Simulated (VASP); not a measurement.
Write the native input for VASP 6.6.1 that does the following.

```
Task                   : relaxation of cell and atoms
Functional             : PBE
Potentials or basis    : VASP PAW PBE potentials, release 64 (Tl_d, H_h)
Cutoff                 : 1230 eV
k mesh                 : 4 × 4 × 4
Occupations            : gaussian, width 0.1 eV
Spin                   : no spin polarisation
Dipole correction      : no
Further INCAR settings : ALGO = Normal; EDIFF = 1e-07; IBRION = 2; EDIFFG = -0.04; NSW = 90; ISIF = 3
```

The structure of Tl2H lies in POSCAR:

```
Tl2H
1.0
    0.0000000000      4.4235647950      4.4235647950
    4.4235647950      0.0000000000      4.4235647950
    4.4235647950      4.4235647950      0.0000000000
Tl H
4 2
Direct
    0.6250000000      0.6250000000      0.6250000000
    0.1250000000      0.6250000000      0.6250000000
    0.6250000000      0.6250000000      0.1250000000
    0.6250000000      0.1250000000      0.6250000000
    0.5000000000      0.5000000000      0.5000000000
    0.7500000000      0.7500000000      0.7500000000
```

One way to write it, as run:

INCAR

```
SYSTEM = Tl2H
  PREC = Accurate
  ENCUT = 1230
  EDIFF = 1E-7
  ISMEAR = 0
  SIGMA = 0.1
  LREAL = .False.
  LASPH = .True.
  NELM = 120
  ALGO = Normal
  ISIF = 3
  LWAVE = .False.
  LCHARG = .False.
  GGA = PE
  IBRION = 2
  NSW = 90
  EDIFFG = -0.04
  GGA_COMPAT = .False.
  NELMIN = 4
```

KPOINTS

```
regular mesh
0
Gamma
  4 4 4
  0 0 0
```

Potentials or basis: VASP PAW PBE potentials, release 64 (Tl_d, H_h).

Launch:

```sh
$ cat potpaw_PBE.64/Tl_d/POTCAR potpaw_PBE.64/H_h/POTCAR > POTCAR
$ mpirun -np 1 vasp_std > vasp.out
```

Results of the run:

* Relaxed volume: 47.61 Å³/atom
* Relaxed cell: a = 7.393 Å, b = 7.393 Å, c = 7.393 Å, α = 60.00°, β = 60.00°, γ = 60.00°
* Space group after relaxing (to 0.1 Å): Fd-3m (No. 227)
* Energy gained by relaxing: 386.4 meV/atom
* Ionic steps: 5
* Pressure after relaxing: -0.1 GPa
* Band gap on the k mesh: zero (bands 27 and 28 overlap by 0.87 eV)

Caveat: the volume moved by over 15 % at a fixed basis, so the end points are rough; spin-orbit coupling is left out, which moves the levels of the heavy elements.

Run time: 8 min on 1 thread of AMD EPYC 9R45 96-Core Processor (Zen 5), on a shared host, peak memory 0.84 GiB.
